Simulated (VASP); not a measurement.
# BAs2 (P6/mmm) in VASP: a series of runs

Runs on BAs2. Level: PBE. Tasks: single point, relaxation of cell and atoms.

Everything below comes from runs of VASP 6.6.1. Logs are shortened: lines on timing, memory, paths and dates and some standing lists are left out, and cuts for length are marked.

## 1. The cell of the first run

Symmetry: P6/mmm, No. 191, hexagonal system. The conventional cell has a = 4.610 Å, b = 4.610 Å, c = 2.663 Å, α = 90.00°, β = 90.00°, γ = 120.00°. B (site symmetry 6/mmm) has 2 B at 2.66 Å and 12 As at 2.98 Å within 3.5 Å. As (site symmetry -6m2) has 5 As at 2.66 Å and 6 B at 2.98 Å within 3.5 Å.

## 2. Single point, PBE

The input, INCAR:

```
  PREC = Accurate
  ENCUT = 520
  EDIFF = 1E-6
  ISMEAR = 0
  SIGMA = 0.1
  LREAL = False
  LASPH = True
  NELM = 60
  ALGO = Normal
  ISIF = 2
  LWAVE = False
  LCHARG = False
  GGA = PE
  NBANDS = 14
```

The input, KPOINTS:

```
Automatic mesh
0
Gamma
  12 12 16
```

The input, POSCAR:

```
BAs2
1.0
    4.6103045383      0.0000000000      0.0000000000
   -2.3051522692      3.9926408494      0.0000000000
    0.0000000000      0.0000000000      2.6630757725
B As
1 2
Direct
    0.0000000000      0.0000000000      0.0000000000
    0.6666666667      0.3333333333      0.5000000000
    0.3333333333      0.6666666667      0.5000000000
```

Potentials or basis: VASP PAW PBE potentials, release 64 (B, As).

On the command line:

```console
$ cat potpaw_PBE.64/B/POTCAR potpaw_PBE.64/As/POTCAR > POTCAR
$ mpirun -np 1 vasp_std > vasp.out
```

OUTCAR:

```text
PREC = Accurate
   ENCUT = 520
   EDIFF = 1E-6
   ISMEAR = 0
   LREAL = False
   LASPH = True
   NELM = 60
   ISIF = 2
   GGA = PE

 ion  position               nearest neighbor table
   1  0.000  0.000  0.000-
   2  0.667  0.333  0.500-   3 2.66   3 2.66   3 2.66
   3  0.333  0.667  0.500-   2 2.66   2 2.66   2 2.66

  LATTYP: Found a hexagonal cell.
 ALAT       =     4.6103045383
 C/A-ratio  =     0.5776355445

  Lattice vectors:

 A1 = (   4.6103045383,   0.0000000000,   0.0000000000)
 A2 = (  -2.3051522692,   3.9926408494,   0.0000000000)
 A3 = (   0.0000000000,   0.0000000000,   2.6630757725)

Analysis of symmetry for initial positions (statically):
=====================================================================
 Subroutine PRICEL returns:
 Original cell was already a primitive cell.

 Routine SETGRP: Setting up the symmetry group for a
 hexagonal supercell.

 Subroutine GETGRP returns: Found 24 space group operations
 (whereof 24 operations were pure point group operations)
 out of a pool of 24 trial point group operations.

The static configuration has the point symmetry D_6h.

Analysis of symmetry for dynamics (positions and initial velocities):
=====================================================================
 Subroutine PRICEL returns:
 Original cell was already a primitive cell.

 Routine SETGRP: Setting up the symmetry group for a
 hexagonal supercell.

 Subroutine GETGRP returns: Found 24 space group operations
 (whereof 24 operations were pure point group operations)
 out of a pool of 24 trial point group operations.

The dynamic configuration has the point symmetry D_6h.

 Subroutine INISYM returns: Found 24 space group operations
 (whereof 24 operations are pure point group operations),
 and found     1 'primitive' translations

----------------------------------------------------------------------------------------

                                     Primitive cell

  volume of cell :      49.0200

  direct lattice vectors                    reciprocal lattice vectors
     4.610304538  0.000000000  0.000000000     0.216905411  0.125230397  0.000000000
    -2.305152269  3.992640849  0.000000000     0.000000000  0.250460795  0.000000000
     0.000000000  0.000000000  2.663075773     0.000000000  0.000000000  0.375505650

  length of vectors
     4.610304538  4.610304538  2.663075773     0.250460795  0.250460795  0.375505650

  position of ions in fractional coordinates (direct lattice)
     0.000000000  0.000000000  0.000000000
     0.666666667  0.333333333  0.500000000
     0.333333333  0.666666667  0.500000000

  ion indices of the primitive-cell ions
   primitive index   ion index
                 1           1
                 2           2
                 3           3

----------------------------------------------------------------------------------------

 KPOINTS: Automatic mesh

Automatic generation of k-mesh.
 Grid dimensions read from file:
 generate k-points for:   12   12   16

 Generating k-lattice:

  Cartesian coordinates                     Fractional coordinates (reciprocal lattice)
     0.018075451  0.010435866  0.000000000     0.083333333  0.000000000  0.000000000
     0.000000000  0.020871733  0.000000000     0.000000000  0.083333333  0.000000000
     0.000000000  0.000000000  0.023469103     0.000000000  0.000000000  0.062500000

  Length of vectors
     0.020871733  0.020871733  0.023469103

  Shift w.r.t. Gamma in fractional coordinates (k-lattice)
     0.000000000  0.000000000  0.000000000

 Subroutine IBZKPT returns following result:
 ===========================================

 Found    171 irreducible k-points:

 Following reciprocal coordinates:
            Coordinates               Weight
  0.000000  0.000000  0.000000      1.000000
  0.083333 -0.000000  0.000000      6.000000
  0.166667 -0.000000  0.000000      6.000000
  0.250000 -0.000000  0.000000      6.000000
  0.333333 -0.000000  0.000000      6.000000
  0.416667  0.000000  0.000000      6.000000
[... 16 lines left out ...]
  0.250000 -0.000000  0.062500     12.000000
  0.333333 -0.000000  0.062500     12.000000
 [... further k-points ...]
   k-points           NKPTS =    171   k-points in BZ     NKDIM =    171   number of bands    NBANDS=     14
   number of dos      NEDOS =    301   number of ions     NIONS =      3
   total plane-waves  NPLWV =  25920
   dimension x,y,z NGX =    36 NGY =   36 NGZ =   20
   dimension x,y,z NGXF=    72 NGYF=   72 NGZF=   40
   ions per type =               1   2
   NGX,Y,Z   is equivalent  to a cutoff of  12.98, 12.98, 12.49 a.u.
   NGXF,Y,Z  is equivalent  to a cutoff of  25.96, 25.96, 24.97 a.u.
 SYSTEM =  unknown system
   PREC   = accura    normal or accurate (medium, high low for compatibility)
   ISTART =      0    job   : 0-new  1-cont  2-samecut
   ICHARG =      2    charge: 1-file 2-atom 10-const
   ISPIN  =      1    spin polarized calculation?
   LNONCOLLINEAR =      F non collinear calculations
   LSORBIT =      F    spin-orbit coupling
   LASPH  =      T    aspherical Exc in radial PAW
   ENCUT  =  520.0 eV  38.22 Ry    6.18 a.u.   8.57  8.57  4.95*2*pi/ulx,y,z
   NELM   =     60;   NELMIN=  2; NELMDL= -5     # of ELM steps
   EDIFF  = 0.1E-05   stopping-criterion for ELM
   LREAL  =      F    real-space projection
   EDIFFG = 0.1E-04   stopping-criterion for IOM
   NSW    =      0    number of steps for IOM
   IBRION =     -1    ionic relax: 0-MD 1-quasi-New 2-CG
   NFREE  =      0    steps in history (QN), initial steepest desc. (CG)
   ISIF   =      2    stress and relaxation
   ISYM   =      2    0-nonsym 1-usesym 2-fastsym
   POTIM  = 0.5000    time-step for ionic-motion
   TEBEG  =    0.0;   TEEND  =   0.0 temperature during run
   PSTRESS=    0.0 pullay stress
   NELECT =      13.0000    total number of electrons
   NUPDOWN=      -1.0000    fix difference up-down
   EMIN   =  10.00;   EMAX   =-10.00  energy-range for DOS
   EFERMI =   0.00;   METHOD = LEGACY
   ISMEAR =     0;   SIGMA  =   0.10  broadening in eV -4-tet -1-fermi 0-gaus
   EFERMI_NEDOS =   21; number of points for ismear=-14 and -15
   IALGO  =     38    algorithm
   IMIX   =      4    mixing-type and parameters
     AMIX     =   0.40;   BMIX     =  1.00
     AMIX_MAG =   1.60;   BMIX_MAG =  1.00
  volume/ion in A,a.u.               =      16.34       110.27
  Fermi-wavevector in a.u.,A,eV,Ry     =   1.051796  1.987606 15.051781  1.106275
  Thomas-Fermi vector in A             =   2.186853
   LORBIT       =      0    0 simple, 1 ext, 2 COOP (PROOUT), +10 PAW based schemes
   GGA     = PE    functional components
   LHFCALC =     F    Hartree Fock is set to
   AEXX    =    0.0000 exact exchange contribution
   IVDW    =     0    specifies the selected vdW correction
   LEPSILON=     F    determine dielectric tensor
   LRPA    =     F    only Hartree local field effects (RPA)
 non-spin polarized calculation
 Gauss-broadening in eV      SIGMA  =   0.10
  energy-cutoff  :      520.00
  volume of cell :       49.02
 maximum number of plane-waves:      1348
 NGX is ok and might be reduce to    36
   NGX = 17   NGY = 17   NGZ =  9

 number of electron      13.0000000 magnetization

 Free energy of the ion-electron system (eV)
  ---------------------------------------------------
  ext. energy  EPLUGINS =         0.00000000
  ---------------------------------------------------
  free energy    TOTEN  =       -12.02696813 eV

  energy without entropy =      -12.01951926  energy(sigma->0) =      -12.02324369

 E-fermi :   5.9416     XC(G=0): -10.6909

 val. band max:        5.9404926690   @ k =   0.2500   0.0833   0.3750
 cond. band min:       5.9441192269   @ k =   0.2500   0.0833   0.1250
 fundamental gap:      0.0036265579
 Fermi energy:         5.9415584601

 k-point     1 :       0.0000    0.0000    0.0000
  band No.  band energies     occupation
      1      -9.2041      2.00000
      2      -3.5266      2.00000
      3       0.7549      2.00000
      4       1.0451      2.00000
      5       1.0451      2.00000
      6       2.7469      2.00000
      7       2.7469      2.00000
      8       9.7192      0.00000
      9      12.3651      0.00000
     10      12.3651      0.00000
     11      13.0486      0.00000
     12      14.4051      0.00000
     13      14.8476      0.00000
     14      21.5715      0.00000

 k-point     2 :       0.0833   -0.0000    0.0000
  band No.  band energies     occupation
      1      -9.1503      2.00000
      2      -3.7247      2.00000
      3       0.3796      2.00000
      4       0.8216      2.00000
      5       1.2109      2.00000
      6       3.0849      2.00000
      7       3.3700      2.00000
      8       9.7715      0.00000
      9      12.0356      0.00000
     10      12.2567      0.00000
     11      13.0055      0.00000
     12      14.3172      0.00000
     13      14.9125      0.00000
     14      20.7875      0.00000

 k-point     3 :       0.1667   -0.0000    0.0000
  band No.  band energies     occupation
      1      -8.9904      2.00000
      2      -4.2314      2.00000
      3      -0.2908      2.00000
      4       0.4111      2.00000
      5       1.8024      2.00000
      6       3.8373      2.00000
      7       4.5944      2.00000
      8       9.9267      0.00000
      9      11.1742      0.00000
     10      11.9121      0.00000
     11      12.8795      0.00000
     12      14.0750      0.00000
     13      15.0849      0.00000
     14      19.5755      0.00000

 k-point     4 :       0.2500   -0.0000    0.0000
  band No.  band energies     occupation
      1      -8.7306      2.00000
      2      -4.8913      2.00000
      3      -0.8559      2.00000
      4       0.0317      2.00000
      5       2.6518      2.00000
      6       4.7796      2.00000
      7       6.0049      0.37037
      8      10.0074      0.00000
      9      10.1797      0.00000
     10      11.2968      0.00000
     11      12.6693      0.00000
     12      13.7478      0.00000
     13      15.3334      0.00000
     14      18.6023      0.00000

 k-point     5 :       0.3333   -0.0000    0.0000
  band No.  band energies     occupation
      1      -8.3866      2.00000
      2      -5.5805      2.00000
      3      -1.2574      2.00000
      4      -0.2558      2.00000
      5       3.6698      2.00000
      6       5.8394      1.85152
      7       7.4415      0.00000
      8       8.7061      0.00000
      9      10.4181      0.00000
     10      10.5205      0.00000
     11      12.3556      0.00000
[... 276 lines left out ...]
 k-point    22 :       0.1667   -0.0000    0.0625
  band No.  band energies     occupation
      1      -8.9137      2.00000
      2      -4.1547      2.00000
      3      -0.2239      2.00000
      4       0.4852      2.00000
      5       1.8696      2.00000
      6       3.9095      2.00000
      7       4.6562      2.00000
      8       9.0721      0.00000
      9      11.1802      0.00000
     10      11.8955      0.00000
     11      12.4165      0.00000
     12      13.3204      0.00000
     13      16.1618      0.00000
     14      19.5385      0.00000

 k-point    23 :       0.2500   -0.0000    0.0625
  band No.  band energies     occupation
      1      -8.6538      2.00000
      2      -4.8147      2.00000
      3      -0.7870      2.00000
      4       0.1067      2.00000
      5       2.7170      2.00000
      6       4.8487      2.00000
      7       6.0519      0.11861
      8       9.3396      0.00000
      9      10.0472      0.00000
     10      11.2979      0.00000
     11      12.1654      0.00000
     12      12.9809      0.00000
     13      16.3675      0.00000
     14      18.4976      0.00000

 k-point    24 :       0.3333   -0.0000    0.0625
  band No.  band energies     occupation
      1      -8.3099      2.00000
      2      -5.5040      2.00000
      3      -1.1875      2.00000
      4      -0.1803      2.00000
      5       3.7320      2.00000
      6       5.9040      1.40481
      7       7.4557      0.00000
      8       8.7292      0.00000
      9       9.7682      0.00000
     10      10.4406      0.00000
     11      11.7746      0.00000
     12      12.7027      0.00000
     13      16.4309      0.00000
     14      17.7323      0.00000

 [... further k-points ...]
[... 5 lines left out ...]
  --------------------------------------------------------------------------------------
  -------------------------------------------------------------------------------------
  Total        0.0466077      0.0466077      0.0373741     -0.0000000     -0.0000000      0.0000000
  in kB        1.5233335      1.5233335      1.2215410     -0.0000000     -0.0000000      0.0000000
  external PRESSURE =       1.4227360 kB  Pullay stress =       0.0000000 kB

 VOLUME and BASIS-vectors are now :
 -----------------------------------------------------------------------------
  energy-cutoff  :      520.00
  volume of cell :       49.02
      direct lattice vectors                 reciprocal lattice vectors
     4.610304538  0.000000000  0.000000000     0.216905411  0.125230397  0.000000000
    -2.305152269  3.992640849  0.000000000     0.000000000  0.250460795  0.000000000
     0.000000000  0.000000000  2.663075773     0.000000000  0.000000000  0.375505650

 POSITION                                       TOTAL-FORCE (eV/Angst)
 -----------------------------------------------------------------------------------
      0.00000      0.00000      0.00000        -0.000000      0.000000      0.000000
      2.30515      1.33088      1.33154         0.000000      0.000000      0.000000
     -0.00000      2.66176      1.33154        -0.000000      0.000000     -0.000000
 -----------------------------------------------------------------------------------
    total drift:                               -0.000000      0.000000     -0.000000

  FREE ENERGIE OF THE ION-ELECTRON SYSTEM (eV)
  ---------------------------------------------------
  free  energy   TOTEN  =       -12.0269681276 eV

  energy  without entropy=      -12.0195192620  energy(sigma->0) =      -12.02324369
```

Wall time 56 s (1 thread of Intel Xeon Platinum 8488C (Sapphire Rapids), shared host); peak memory 0.25 GiB.

Results:

```yaml
Free_energy: -12.0270 eV
Pressure: 0.1 GPa
Band_gap_on_the_k_mesh: zero (an odd number of electrons rules out a gap without spin polarisation)
```

## 3. Relaxation of cell and atoms, PBE

This run uses another cell than the first one, of 17.37 Å³/atom.

The input, INCAR:

```
SYSTEM = BAs2
PREC = Accurate ; ENCUT = 600
EDIFF = 1E-6 ; ISMEAR = 0
SIGMA = 0.1 ; LREAL = .False.
LASPH = .True. ; NELM = 100
ALGO = Normal ; ISIF = 3
LWAVE = .False. ; LCHARG = .False.
GGA = PE ; IBRION = 2
NSW = 80 ; EDIFFG = -0.01
```

The input, KPOINTS:

```
regular mesh
0
Gamma
  12 12 16
  0 0 0
```

The input, POSCAR:

```
BAs2
1.0
    4.6744797362      0.0000000000      0.0000000000
   -2.3372398681      4.0482182010      0.0000000000
    0.0000000000      0.0000000000      2.7530404666
B As
1 2
Direct
    0.0000000000      0.0000000000      0.0000000000
    0.6666666667      0.3333333333      0.5000000000
    0.3333333333      0.6666666667      0.5000000000
```

Potentials or basis: VASP PAW PBE potentials, release 64 (B, As).

On the command line:

```console
$ cat potpaw_PBE.64/B/POTCAR potpaw_PBE.64/As/POTCAR > POTCAR
$ mpirun -np 1 vasp_std > vasp.out
```

Wall time 3.4 min (1 thread of Intel Xeon Platinum 8488C (Sapphire Rapids), shared host); peak memory 0.28 GiB.

Results (log left out):

```yaml
Free_energy: -12.0274 eV
Relaxed_volume: 16.37 Å³/atom
Relaxed_cell: a = 4.612 Å, b = 4.612 Å, c = 2.665 Å, α = 90.00°, β = 90.00°, γ = 120.00°
Space_group_after_relaxing_to_0.1_Å: P6/mmm (No. 191)
Energy_gained_by_relaxing: 14.1 meV/atom
Ionic_steps: 5
Pressure_after_relaxing: 0.0 GPa
Band_gap_on_the_k_mesh: zero (an odd number of electrons rules out a gap without spin polarisation)
```

The path:
| step | energy change (eV) | largest force (eV/Å) | pressure (GPa) | volume (Å³) |
| --- | --- | --- | --- | --- |
| 1 | 0.0000 | 0.0000 | -3.89 | 52.10 |
| 2 | -0.0410 | 0.0000 | 0.22 | 48.98 |
| 3 | -0.0411 | 0.0000 | 0.11 | 49.05 |
| 4 | -0.0419 | 0.0000 | 0.05 | 49.08 |
| 5 | -0.0422 | 0.0000 | 0.01 | 49.10 |

Final structure:
```cif
data_structure
_symmetry_space_group_name_H-M 'P 1'
_symmetry_Int_Tables_number 1
_cell_length_a 4.6125
_cell_length_b 4.6125
_cell_length_c 2.6651
_cell_angle_alpha 90.000
_cell_angle_beta 90.000
_cell_angle_gamma 120.000
_cell_volume 49.10
loop_
_atom_site_label
_atom_site_type_symbol
_atom_site_fract_x
_atom_site_fract_y
_atom_site_fract_z
_atom_site_occupancy
B1 B 0.00000 0.00000 0.00000 1
As1 As 0.66667 0.33333 0.50000 1
As2 As 0.33333 0.66667 0.50000 1
```

Levels at points of the mesh, in eV from the Fermi level:
```csv
k point,band 4,band 5,band 6,band 7,band 8,band 9,band 10
"(0.00, 0.00, 0.00)",-4.89,-4.89,-3.19,-3.19,3.77,6.41,6.41
"(0.50, 0.00, 0.00)",-6.42,-0.04,0.28,2.06,2.40,3.27,5.30
"(0.00, 0.00, 0.50)",-2.66,-2.09,-2.09,-1.19,-0.82,1.06,1.06
"(0.50, 0.00, 0.50)",-5.39,-3.06,-3.01,-2.79,0.23,2.70,3.41
```
